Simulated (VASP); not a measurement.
Wanted: the native input for a VASP 6.6.1 run.

| Quantity | Value |
| --- | --- |
| Task | single point |
| Functional | PBE |
| Potentials or basis | VASP PAW PBE potentials, release 64 (Si, Ge_d, Ru_pv) |
| Cutoff | 500 eV |
| k mesh | 8 × 8 × 8 |
| Occupations | gaussian, width 0.1 eV |
| Spin | collinear spin, ferromagnetic start |
| Starting moments | [0.0, 0.0, 0.0, 0.0, 1.6] μB |
| Dipole correction | no |
| Further INCAR settings | ALGO = Normal; EDIFF = 1e-06; NBANDS = 42 |

The structure of SiGe3Ru lies in POSCAR:

```
SiGe3Ru
1.0
    4.6775979627      0.0000000000      0.0000000000
    0.0000000000      4.6775979627      0.0000000000
    0.0000000000      0.0000000000      4.6775979627
Si Ge Ru
1 3 1
Direct
    0.5000000000      0.5000000000      0.5000000000
    0.0000000000      0.5000000000      0.5000000000
    0.5000000000      0.0000000000      0.5000000000
    0.5000000000      0.5000000000      0.0000000000
    0.0000000000      0.0000000000      0.0000000000
```

The cell was generated, and may not be a known phase.

These files were run (other wordings do the same):

INCAR

```
SYSTEM = SiGe3Ru
ALGO = Normal
EDIFF = 1E-6
ENCUT = 500
GGA = PE
GGA_COMPAT = .False.
ISIF = 2
ISMEAR = 0
ISPIN = 2
LASPH = .True.
LCHARG = .False.
LMAXMIX = 4
LORBIT = 11
LREAL = .False.
LWAVE = .False.
MAGMOM = 0 0 0 0 1.6
NBANDS = 42
NELM = 200
PREC = Accurate
SIGMA = 0.1
```

KPOINTS

```
k-points
0
Gamma
  8 8 8
  0 0 0
```

Potentials or basis: VASP PAW PBE potentials, release 64 (Si, Ge_d, Ru_pv).

Launch:

```bash
$ cat potpaw_PBE.64/Si/POTCAR potpaw_PBE.64/Ge_d/POTCAR potpaw_PBE.64/Ru_pv/POTCAR > POTCAR
$ mpirun -np 1 vasp_std > vasp.out
```

It gave:

```
Pressure                                              : -0.1 GPa
Net moment                                            : 1.61 μB per cell
Site moments                                          : Si -0.00; Ge -0.02; Ru +1.59 μB
Valence electrons inside the program's atomic spheres : Si 1.72; Ge 12.27; Ru 12.23
```

It took 3.8 min on 1 thread of AMD EPYC 7R13 Processor (Zen 3), with other jobs on the host, peak memory 0.35 GiB.
